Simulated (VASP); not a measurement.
# Sr2Hg (Fm-3m) in VASP: further runs

Runs on Sr2Hg. Level: PBE. Tasks: single point.

Program: VASP 6.6.1. These are calculated values, not measurements. Logs are shortened: lines on timing, memory, paths and dates and some standing lists are left out, and cuts for length are marked.

## (1) The cell of the first run

It takes space group Fm-3m (No. 225, cubic). The conventional cell has a = 6.700 Å, b = 6.700 Å, c = 6.700 Å, α = 90.00°, β = 90.00°, γ = 90.00°. Within 3.8 Å of Sr (site symmetry -43m) lie 4 Hg at 2.90 Å and 6 Sr at 3.35 Å. Within 3.8 Å of Hg (site symmetry m-3m) lie 8 Sr at 2.90 Å.

The cell was generated, and may not be a known phase.

## (2) Single point, PBE

File INCAR:

```
ALGO = Normal ; EDIFF = 1E-6
ENCUT = 500 ; GGA = PE
GGA_COMPAT = False ; ISIF = 2
ISMEAR = 0 ; LASPH = True
LCHARG = True ; LELF = True
LREAL = False ; LVHAR = True
LWAVE = False ; NBANDS = 23
NELM = 120 ; PREC = Accurate
SIGMA = 0.1
```

File KPOINTS:

```
k-points
0
Gamma
  4 4 4
```

File POSCAR:

```
Sr2Hg
1.0
    0.0000000000      3.3498083100      3.3498083100
    3.3498083100      0.0000000000      3.3498083100
    3.3498083100      3.3498083100      0.0000000000
Sr Hg
2 1
Direct
    0.2500000000      0.2500000000      0.2500000000
    0.7500000000      0.7500000000      0.7500000000
    0.0000000000      0.0000000000      0.0000000000
```

Potentials or basis: VASP PAW PBE potentials, release 64 (Sr_sv, Hg).

Command:

```console
cat potpaw_PBE.64/Sr_sv/POTCAR potpaw_PBE.64/Hg/POTCAR > POTCAR
mpirun -np 1 vasp_std > vasp.out
```

OUTCAR:

```text
EDIFF = 1E-6
   ENCUT = 500
   GGA = PE
   ISIF = 2
   ISMEAR = 0
   LASPH = True
   LREAL = False
   NELM = 120
   PREC = Accurate

 ion  position               nearest neighbor table
   1  0.250  0.250  0.250-   3 2.90   3 2.90   3 2.90   3 2.90   2 3.35   2 3.35   2 3.35   2 3.35
                             2 3.35   2 3.35
   2  0.750  0.750  0.750-   3 2.90   3 2.90   3 2.90   3 2.90   1 3.35   1 3.35   1 3.35   1 3.35
                             1 3.35   1 3.35
   3  0.000  0.000  0.000-   2 2.90   2 2.90   2 2.90   1 2.90   1 2.90   1 2.90   2 2.90   1 2.90

  LATTYP: Found a face centered cubic cell.
 ALAT       =     6.6996166200

  Lattice vectors:

 A1 = (   0.0000000000,   3.3498083100,   3.3498083100)
 A2 = (   3.3498083100,   0.0000000000,   3.3498083100)
 A3 = (   3.3498083100,   3.3498083100,   0.0000000000)

Analysis of symmetry for initial positions (statically):
=====================================================================
 Subroutine PRICEL returns:
 Original cell was already a primitive cell.

 Routine SETGRP: Setting up the symmetry group for a
 face centered cubic supercell.

 Subroutine GETGRP returns: Found 48 space group operations
 (whereof 48 operations were pure point group operations)
 out of a pool of 48 trial point group operations.

The static configuration has the point symmetry O_h .

Analysis of symmetry for dynamics (positions and initial velocities):
=====================================================================
 Subroutine PRICEL returns:
 Original cell was already a primitive cell.

 Routine SETGRP: Setting up the symmetry group for a
 face centered cubic supercell.

 Subroutine GETGRP returns: Found 48 space group operations
 (whereof 48 operations were pure point group operations)
 out of a pool of 48 trial point group operations.

The dynamic configuration has the point symmetry O_h .

 Subroutine INISYM returns: Found 48 space group operations
 (whereof 48 operations are pure point group operations),
 and found     1 'primitive' translations

----------------------------------------------------------------------------------------

                                     Primitive cell

  volume of cell :      75.1778

  direct lattice vectors                    reciprocal lattice vectors
     0.000000000  3.349808310  3.349808310    -0.149262272  0.149262272  0.149262272
     3.349808310  0.000000000  3.349808310     0.149262272 -0.149262272  0.149262272
     3.349808310  3.349808310  0.000000000     0.149262272  0.149262272 -0.149262272

  length of vectors
     4.737344343  4.737344343  4.737344343     0.258529839  0.258529839  0.258529839

  position of ions in fractional coordinates (direct lattice)
     0.250000000  0.250000000  0.250000000
     0.750000000  0.750000000  0.750000000
     0.000000000  0.000000000  0.000000000

  ion indices of the primitive-cell ions
   primitive index   ion index
                 1           1
                 2           2
                 3           3

----------------------------------------------------------------------------------------

 KPOINTS: k-points

Automatic generation of k-mesh.
 Grid dimensions read from file:
 generate k-points for:    4    4    4

 Generating k-lattice:

  Cartesian coordinates                     Fractional coordinates (reciprocal lattice)
    -0.037315568  0.037315568  0.037315568     0.250000000  0.000000000  0.000000000
     0.037315568 -0.037315568  0.037315568     0.000000000  0.250000000  0.000000000
     0.037315568  0.037315568 -0.037315568     0.000000000  0.000000000  0.250000000

  Length of vectors
     0.064632460  0.064632460  0.064632460

  Shift w.r.t. Gamma in fractional coordinates (k-lattice)
     0.000000000  0.000000000  0.000000000

 Subroutine IBZKPT returns following result:
 ===========================================

 Found      8 irreducible k-points:

 Following reciprocal coordinates:
            Coordinates               Weight
  0.000000  0.000000  0.000000      1.000000
  0.250000  0.000000  0.000000      8.000000
  0.500000  0.000000  0.000000      4.000000
  0.250000  0.250000  0.000000      6.000000
  0.500000  0.250000  0.000000     24.000000
 -0.250000  0.250000  0.000000     12.000000
  0.500000  0.500000  0.000000      3.000000
 -0.250000  0.500000  0.250000      6.000000
   k-points           NKPTS =      8   k-points in BZ     NKDIM =      8   number of bands    NBANDS=     23
   number of dos      NEDOS =    301   number of ions     NIONS =      3
   total plane-waves  NPLWV =  46656
   dimension x,y,z NGX =    36 NGY =   36 NGZ =   36
   dimension x,y,z NGXF=    72 NGYF=   72 NGZF=   72
   ions per type =               2   1
   NGX,Y,Z   is equivalent  to a cutoff of  12.63, 12.63, 12.63 a.u.
   NGXF,Y,Z  is equivalent  to a cutoff of  25.27, 25.27, 25.27 a.u.
 SYSTEM =  unknown system
   PREC   = accura    normal or accurate (medium, high low for compatibility)
   ISTART =      0    job   : 0-new  1-cont  2-samecut
   ICHARG =      2    charge: 1-file 2-atom 10-const
   ISPIN  =      1    spin polarized calculation?
   LNONCOLLINEAR =      F non collinear calculations
   LSORBIT =      F    spin-orbit coupling
   LASPH  =      T    aspherical Exc in radial PAW
   ENCUT  =  500.0 eV  36.75 Ry    6.06 a.u.   8.64  8.64  8.64*2*pi/ulx,y,z
   NELM   =    120;   NELMIN=  2; NELMDL= -5     # of ELM steps
   EDIFF  = 0.1E-05   stopping-criterion for ELM
   LREAL  =      F    real-space projection
   EDIFFG = 0.1E-04   stopping-criterion for IOM
   NSW    =      0    number of steps for IOM
   IBRION =     -1    ionic relax: 0-MD 1-quasi-New 2-CG
   NFREE  =      0    steps in history (QN), initial steepest desc. (CG)
   ISIF   =      2    stress and relaxation
   ISYM   =      2    0-nonsym 1-usesym 2-fastsym
   POTIM  = 0.5000    time-step for ionic-motion
   TEBEG  =    0.0;   TEEND  =   0.0 temperature during run
   PSTRESS=    0.0 pullay stress
   NELECT =      32.0000    total number of electrons
   NUPDOWN=      -1.0000    fix difference up-down
   EMIN   =  10.00;   EMAX   =-10.00  energy-range for DOS
   EFERMI =   0.00;   METHOD = LEGACY
   ISMEAR =     0;   SIGMA  =   0.10  broadening in eV -4-tet -1-fermi 0-gaus
   EFERMI_NEDOS =   21; number of points for ismear=-14 and -15
   IALGO  =     38    algorithm
   IMIX   =      4    mixing-type and parameters
     AMIX     =   0.40;   BMIX     =  1.00
     AMIX_MAG =   1.60;   BMIX_MAG =  1.00
  volume/ion in A,a.u.               =      25.06       169.11
  Fermi-wavevector in a.u.,A,eV,Ry     =   1.231482  2.327164 20.633900  1.516549
  Thomas-Fermi vector in A             =   2.366290
   LORBIT       =      0    0 simple, 1 ext, 2 COOP (PROOUT), +10 PAW based schemes
   GGA     = PE    functional components
   LHFCALC =     F    Hartree Fock is set to
   AEXX    =    0.0000 exact exchange contribution
   IVDW    =     0    specifies the selected vdW correction
   LEPSILON=     F    determine dielectric tensor
   LRPA    =     F    only Hartree local field effects (RPA)
 non-spin polarized calculation
 Gauss-broadening in eV      SIGMA  =   0.10
  energy-cutoff  :      500.00
  volume of cell :       75.18
 maximum number of plane-waves:      1924
 NGX is ok and might be reduce to    36
   NGX = 17   NGY = 17   NGZ = 17

 number of electron      32.0000000 magnetization

 Free energy of the ion-electron system (eV)
  ---------------------------------------------------
  ext. energy  EPLUGINS =         0.00000000
  ---------------------------------------------------
  free energy    TOTEN  =        -1.16417883 eV

  energy without entropy =       -1.12690863  energy(sigma->0) =       -1.14554373

 E-fermi :   4.5919     XC(G=0): -10.2056

 val. band max:        4.5126060655   @ k =   0.2500   0.2500   0.0000
 cond. band min:       4.6186058837   @ k =  -0.2500   0.2500   0.0000
 fundamental gap:      0.1059998183
 Fermi energy:         4.5918562900

 k-point     1 :       0.0000    0.0000    0.0000
  band No.  band energies     occupation
      1     -31.0638      2.00000
      2     -30.7572      2.00000
      3     -13.5582      2.00000
      4     -13.5582      2.00000
      5     -13.5582      2.00000
      6     -12.7429      2.00000
[... 15 lines left out ...]
     22      11.8422      0.00000
     23      11.8422      0.00000

 k-point     2 :       0.2500    0.0000    0.0000
  band No.  band energies     occupation
      1     -31.0165      2.00000
      2     -30.8013      2.00000
      3     -13.4520      2.00000
      4     -13.4520      2.00000
      5     -13.4499      2.00000
      6     -12.9621      2.00000
[... 15 lines left out ...]
     22      10.0749      0.00000
     23      10.0749      0.00000

 k-point     3 :       0.5000    0.0000    0.0000
  band No.  band energies     occupation
      1     -30.9095      2.00000
      2     -30.9049      2.00000
      3     -13.3103      2.00000
      4     -13.2088      2.00000
      5     -13.2088      2.00000
      6     -13.1974      2.00000
[... 15 lines left out ...]
     22       8.1881      0.00000
     23       8.8147      0.00000

 k-point     4 :       0.2500    0.2500    0.0000
  band No.  band energies     occupation
      1     -31.0086      2.00000
      2     -30.8072      2.00000
      3     -13.5982      2.00000
      4     -13.5982      2.00000
      5     -13.3726      2.00000
      6     -13.0742      2.00000
[... 15 lines left out ...]
     22       9.2235      0.00000
     23      10.1964      0.00000

 k-point     5 :       0.5000    0.2500    0.0000
  band No.  band energies     occupation
      1     -30.9406      2.00000
      2     -30.8710      2.00000
      3     -13.7079      2.00000
      4     -13.5465      2.00000
      5     -13.5078      2.00000
      6     -12.8321      2.00000
[... 15 lines left out ...]
     22       8.7725      0.00000
     23       9.7784      0.00000

 k-point     6 :      -0.2500    0.2500    0.0000
  band No.  band energies     occupation
      1     -30.9572      2.00000
      2     -30.8564      2.00000
      3     -13.6939      2.00000
      4     -13.3372      2.00000
      5     -13.2178      2.00000
      6     -13.1411      2.00000
[... 15 lines left out ...]
     22       9.1893      0.00000
     23       9.5289      0.00000

 k-point     7 :       0.5000    0.5000    0.0000
  band No.  band energies     occupation
      1     -30.9524      2.00000
      2     -30.8564      2.00000
      3     -13.9245      2.00000
      4     -13.6366      2.00000
      5     -13.6366      2.00000
      6     -12.6848      2.00000
[... 15 lines left out ...]
     22       8.3969      0.00000
     23       9.8444      0.00000

 k-point     8 :      -0.2500    0.5000    0.2500
  band No.  band energies     occupation
      1     -30.9048      2.00000
      2     -30.9048      2.00000
      3     -13.8354      2.00000
      4     -13.7322      2.00000
      5     -13.1823      2.00000
      6     -13.1823      2.00000
[... 15 lines left out ...]
     22       8.7929      0.00000
     23       8.7929      0.00000

------------------------ aborting loop because EDIFF is reached ----------------------------------------

  FORCE on cell =-STRESS in cart. coord.  units (eV):
  Direction    XX          YY          ZZ          XY          YZ          ZX
  --------------------------------------------------------------------------------------
  -------------------------------------------------------------------------------------
  Total       14.1407091     14.1407091     14.1407091     -0.0000000     -0.0000000     -0.0000000
  in kB      301.3643732    301.3643732    301.3643732     -0.0000000     -0.0000000     -0.0000000
  external PRESSURE =     301.3643732 kB  Pullay stress =       0.0000000 kB

 VOLUME and BASIS-vectors are now :
 -----------------------------------------------------------------------------
  energy-cutoff  :      500.00
  volume of cell :       75.18
      direct lattice vectors                 reciprocal lattice vectors
     0.000000000  3.349808310  3.349808310    -0.149262272  0.149262272  0.149262272
     3.349808310  0.000000000  3.349808310     0.149262272 -0.149262272  0.149262272
     3.349808310  3.349808310  0.000000000     0.149262272  0.149262272 -0.149262272

 POSITION                                       TOTAL-FORCE (eV/Angst)
 -----------------------------------------------------------------------------------
      1.67490      1.67490      1.67490        -0.000000     -0.000000     -0.000000
      5.02471      5.02471      5.02471         0.000000      0.000000      0.000000
      0.00000      0.00000      0.00000         0.000000      0.000000     -0.000000
 -----------------------------------------------------------------------------------
    total drift:                                0.000000      0.000000      0.000000

  FREE ENERGIE OF THE ION-ELECTRON SYSTEM (eV)
  ---------------------------------------------------
  free  energy   TOTEN  =        -1.1641788262 eV

  energy  without entropy=       -1.1269086289  energy(sigma->0) =       -1.14554373
```

It took 26 s on 1 thread of Intel Xeon 8481C, shared host; peak memory 0.21 GiB.

What came out:

```
Free energy            : -1.1642 eV
Pressure               : 30.1 GPa
Band gap on the k mesh : zero (bands 16 and 17 overlap by 1.56 eV)
```

Levels at points of the mesh, in eV from the Fermi level:
```tsv
k point	band 12	band 13	band 14	band 15	band 16	band 17	band 18	band 19	band 20	band 21
(0.00, 0.00, 0.00)	-8.32	-8.32	-7.21	-1.31	-1.31	-1.31	1.16	1.16	2.62	7.25
(0.50, 0.00, 0.00)	-8.39	-8.39	-5.67	-1.81	0.25	0.25	2.56	2.56	2.76	3.60
(0.50, 0.50, 0.00)	-8.53	-8.46	-5.40	-2.27	0.08	1.20	1.65	1.65	1.94	3.81
```

Caveat: the k points lie up to 0.41 Å⁻¹ apart, too coarse for converged energies and pressures of a metal; spin-orbit coupling is left out, which moves the levels of the heavy elements.

## (3) Single point, PBE

This run uses another cell than the first one, of 42.25 Å³/atom.

File INCAR:

```
SYSTEM = Sr2Hg
PREC = Accurate ; ENCUT = 500
EDIFF = 1E-6 ; ISMEAR = 0
SIGMA = 0.1 ; LREAL = .FALSE.
LASPH = .TRUE. ; NELM = 120
ALGO = Normal ; ISIF = 2
LWAVE = .FALSE. ; LCHARG = .FALSE.
GGA = PE ; NBANDS = 23
GGA_COMPAT = .FALSE.
```

File KPOINTS:

```
Automatic mesh
0
G
  10 10 10
  0 0 0
```

File POSCAR:

```
Sr2Hg
1.0
    0.0000000000      3.9868169461      3.9868169461
    3.9868169461      0.0000000000      3.9868169461
    3.9868169461      3.9868169461      0.0000000000
Sr Hg
2 1
Direct
    0.2500000000      0.2500000000      0.2500000000
    0.7500000000      0.7500000000      0.7500000000
    0.0000000000      0.0000000000      0.0000000000
```

Potentials or basis: VASP PAW PBE potentials, release 64 (Sr_sv, Hg).

Command:

```console
cat potpaw_PBE.64/Sr_sv/POTCAR potpaw_PBE.64/Hg/POTCAR > POTCAR
mpirun -np 1 vasp_std > vasp.out
```

OUTCAR:

```text
SYSTEM = Sr2Hg
   PREC = Accurate
   ENCUT = 500
   EDIFF = 1E-6
   ISMEAR = 0
   LREAL = .FALSE.
   LASPH = .TRUE.
   NELM = 120
   ISIF = 2
   GGA = PE

 ion  position               nearest neighbor table
   1  0.250  0.250  0.250-   3 3.45   3 3.45   3 3.45   3 3.45   2 3.99   2 3.99   2 3.99   2 3.99
                             2 3.99   2 3.99
   2  0.750  0.750  0.750-   3 3.45   3 3.45   3 3.45   3 3.45   1 3.99   1 3.99   1 3.99   1 3.99
                             1 3.99   1 3.99
   3  0.000  0.000  0.000-   1 3.45   2 3.45   2 3.45   2 3.45   2 3.45   1 3.45   1 3.45   1 3.45

  LATTYP: Found a face centered cubic cell.
[... 822 lines left out ...]
  --------------------------------------------------------------------------------------
  -------------------------------------------------------------------------------------
  Total        0.0000506      0.0000506      0.0000506      0.0000000     -0.0000000      0.0000000
  in kB        0.0006392      0.0006392      0.0006392      0.0000000     -0.0000000      0.0000000
  external PRESSURE =       0.0006392 kB  Pullay stress =       0.0000000 kB

 VOLUME and BASIS-vectors are now :
 -----------------------------------------------------------------------------
  energy-cutoff  :      500.00
  volume of cell :      126.74
      direct lattice vectors                 reciprocal lattice vectors
     0.000000000  3.986816946  3.986816946    -0.125413333  0.125413333  0.125413333
     3.986816946  0.000000000  3.986816946     0.125413333 -0.125413333  0.125413333
     3.986816946  3.986816946  0.000000000     0.125413333  0.125413333 -0.125413333

 POSITION                                       TOTAL-FORCE (eV/Angst)
 -----------------------------------------------------------------------------------
      1.99341      1.99341      1.99341        -0.000000     -0.000000     -0.000000
      5.98023      5.98023      5.98023         0.000000      0.000000      0.000000
      0.00000      0.00000      0.00000         0.000000      0.000000      0.000000
 -----------------------------------------------------------------------------------
    total drift:                               -0.000000     -0.000000      0.000000

  FREE ENERGIE OF THE ION-ELECTRON SYSTEM (eV)
  ---------------------------------------------------
  free  energy   TOTEN  =        -4.2997564836 eV

  energy  without entropy=       -4.2731401334  energy(sigma->0) =       -4.28644831
```

OSZICAR:

```text
N       E                     dE             d eps       ncg     rms          rms(c)
DAV:   1     0.205530257052E+03    0.20553E+03   -0.14647E+04  2162   0.119E+03
DAV:   2     0.101974356288E+02   -0.19533E+03   -0.18710E+03  2512   0.298E+02
DAV:   3    -0.373112314288E+01   -0.13929E+02   -0.13769E+02  3709   0.622E+01
DAV:   4    -0.443359822551E+01   -0.70248E+00   -0.69978E+00  3083   0.102E+01
DAV:   5    -0.444974892896E+01   -0.16151E-01   -0.16148E-01  3258   0.131E+00    0.184E+01
DAV:   6    -0.430023885569E+01    0.14951E+00   -0.67011E-01  2680   0.486E+00    0.956E+00
DAV:   7    -0.429865899526E+01    0.15799E-02   -0.50319E-02  2682   0.171E+00    0.207E+00
DAV:   8    -0.429930548206E+01   -0.64649E-03   -0.81251E-03  3116   0.544E-01    0.228E-01
DAV:   9    -0.429965942639E+01   -0.35394E-03   -0.77284E-04  3684   0.148E-01    0.667E-02
DAV:  10    -0.429974445039E+01   -0.85024E-04   -0.71587E-05  3090   0.441E-02    0.201E-02
DAV:  11    -0.429975579871E+01   -0.11348E-04   -0.11161E-05  2808   0.194E-02    0.361E-03
DAV:  12    -0.429975648362E+01   -0.68491E-06   -0.80045E-07  2001   0.514E-03
   1 F= -.42997565E+01 E0= -.42864483E+01  d E =-.266164E-01
```

stdout:

```text
POSCAR found type information on POSCAR SrHg
 POSCAR found :  2 types and       3 ions
 scaLAPACK will be used
 LDA part: xc-table for (Slater+PW92), standard interpolation
 POSCAR, INCAR and KPOINTS ok, starting setup
 FFT: planning ... GRIDC
 FFT: planning ... GRID_SOFT
 FFT: planning ... GRID
 WAVECAR not read
 entering main loop
```

Wall time 2.1 min (1 thread of Intel Xeon (Emerald Rapids), shared host); peak memory 0.33 GiB.

Results:

- Free energy: -4.2998 eV
- Pressure: 0.0 GPa
- Band gap on the k mesh: zero (bands 16 and 17 overlap by 0.57 eV)

Caveat: spin-orbit coupling is left out, which moves the levels of the heavy elements.

The gap in the log of VASP goes by the Fermi energy; the results here count the filled bands.